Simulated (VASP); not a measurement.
MgSe: single point with PBE+D3(BJ)

MgSe, a slab with vacuum:

```
Mg Se
1.0
     3.97300    0.00000    0.00000
    -1.98650    3.44072    0.00000
     0.00000    0.00000   28.00000
Mg Se
1 1
Direct
  0.33333 0.66667 0.50766
  0.66667 0.33333 0.49234
```

```
Program             : VASP 6.6.1
Task                : single point
Functional          : PBE
Dispersion          : D3(BJ)
Potentials or basis : VASP PAW PBE potentials, release 64 (Mg, Se)
Cutoff              : 520 eV
k mesh              : 6 × 6 × 1
Occupations         : gaussian, width 0.02 eV
Spin                : no spin polarisation
```

- Largest force: 0.300 eV/Å
- Band gap on the k mesh: 3.27 eV (least direct gap 3.31 eV)
- Dispersion energy per atom: -0.145 eV

Forces in eV/Å, atoms in the order of the input:
```
Mg   0.000  0.000  0.300
Se   0.000  0.000 -0.300
```

Levels at points of the mesh, in eV from the valence-band top:
| k point | band 1 | band 2 | band 3 | band 4 | band 5 | band 6 | band 7 | band 8 | band 9 |
| --- | --- | --- | --- | --- | --- | --- | --- | --- | --- |
| (0.00, 0.00, 0.00) | -11.39 | -1.23 | -0.04 | -0.04 | 3.27 | 4.86 | 5.26 | 5.96 | 6.29 |
| (0.50, 0.00, 0.00) | -10.79 | -3.05 | -0.69 | -0.16 | 4.50 | 4.93 | 7.13 | 7.71 | 8.24 |

Run time: 2.5 min on 1 thread of Intel Xeon 8259CL, on a shared host, peak memory 0.45 GiB.
